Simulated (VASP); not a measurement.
Input of a VASP 6.6.1 run:

The input INCAR:

```
SYSTEM = Li
  PREC = Accurate
  ENCUT = 650
  EDIFF = 1E-8
  ISMEAR = -1
  SIGMA = 0.05
  LREAL = .FALSE.
  LASPH = .TRUE.
  NELM = 120
  ALGO = Normal
  ISIF = 2
  LWAVE = .FALSE.
  LCHARG = .FALSE.
  LEFG = .TRUE.
  NBANDS = 8
  GGA_COMPAT = .FALSE.
```

KPOINTS

```
regular mesh
0
G
  13 13 13
  0 0 0
```

Contents of POSCAR:

```
Li
1.0
   -1.7500000000      1.7500000000      1.7325000000
    1.7500000000     -1.7500000000      1.7325000000
    1.7500000000      1.7500000000     -1.7325000000
Li
1
Direct
    0.0000000000      0.0000000000      0.0000000000
```

Potentials or basis: VASP PAW LDA potentials, release 64 (Li_sv).

Launch:

```console
$ cat potpaw_LDA.64/Li_sv/POTCAR > POTCAR
$ mpirun -np 1 vasp_std > vasp.out
```

Estimate the band gap on the k mesh.

zero (an odd number of electrons rules out a gap without spin polarisation).

Predict the pressure.

-1.6 GPa.

Caveat: the cell differs from its parent crystal (zz strain of -1 %).

The VASP run behind this took 62 s (wall time) on one MPI rank of Intel Xeon 8481C. The host was shared with other jobs.
